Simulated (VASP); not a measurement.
Wanted: the native input for a VASP 6.6.1 run.

- Task: single point
- Functional: PBE
- Potentials or basis: VASP PAW PBE potentials, release 64 (Mg, Zn, O)
- Cutoff: 520 eV
- k mesh: 8 × 8 × 8
- Occupations: gaussian, width 0.1 eV
- Spin: no spin polarisation
- Dipole correction: no
- Further INCAR settings: ALGO = Normal; EDIFF = 1e-07; NBANDS = 26

The structure of Mg2ZnO3 lies in POSCAR:

```
Mg2ZnO3
1.0
   -1.6372147000      1.6372147000      6.8576536000
    1.6372147000     -1.6372147000      6.8576536000
    1.6372147000      1.6372147000     -6.8576536000
Mg Zn O
2 1 3
Direct
    0.6663030000      0.6663030000      0.0000000000
    0.3336970000      0.3336970000      0.0000000000
    0.0000000000      0.0000000000      0.0000000000
    0.5845210000      0.0845210000      0.5000000000
    0.2500000000      0.7500000000      0.5000000000
    0.9154790000      0.4154790000      0.5000000000
```

These files were run (other wordings do the same):

INCAR

```
SYSTEM = Mg2ZnO3
PREC     = Accurate       ! precision mode
ENCUT    = 520            ! plane-wave cutoff, eV
EDIFF    = 1E-7           ! SCF threshold, eV
ISMEAR   = 0              ! smearing method
SIGMA    = 0.1            ! smearing width, eV
LREAL    = .False.        ! projectors in reciprocal space
LASPH    = .True.         ! aspherical terms in the spheres
NELM     = 100            ! most SCF steps
ALGO     = Normal         ! electronic algorithm
ISIF     = 2              ! what is computed and relaxed
LWAVE    = .False.        ! write WAVECAR
LCHARG   = .True.         ! write CHGCAR
GGA      = PE             ! functional
LELF     = .True.         ! ELF
LVHAR    = .True.       
NBANDS   = 26             ! bands
```

KPOINTS

```
Automatic mesh
0
Gamma
  8 8 8
  0 0 0
```

Potentials or basis: VASP PAW PBE potentials, release 64 (Mg, Zn, O).

Launch:

```sh
$ cat potpaw_PBE.64/Mg/POTCAR potpaw_PBE.64/Zn/POTCAR potpaw_PBE.64/O/POTCAR > POTCAR
$ mpirun -np 1 vasp_std > vasp.out
```

It gave:

```yaml
Pressure: 0.0 GPa
Largest_force: 0.073 eV/Å
Band_gap_on_the_k_mesh: 2.23 eV
```

Run time: 13 min on 1 thread of Intel Xeon 8259CL, with other jobs on the host, peak memory 0.47 GiB.
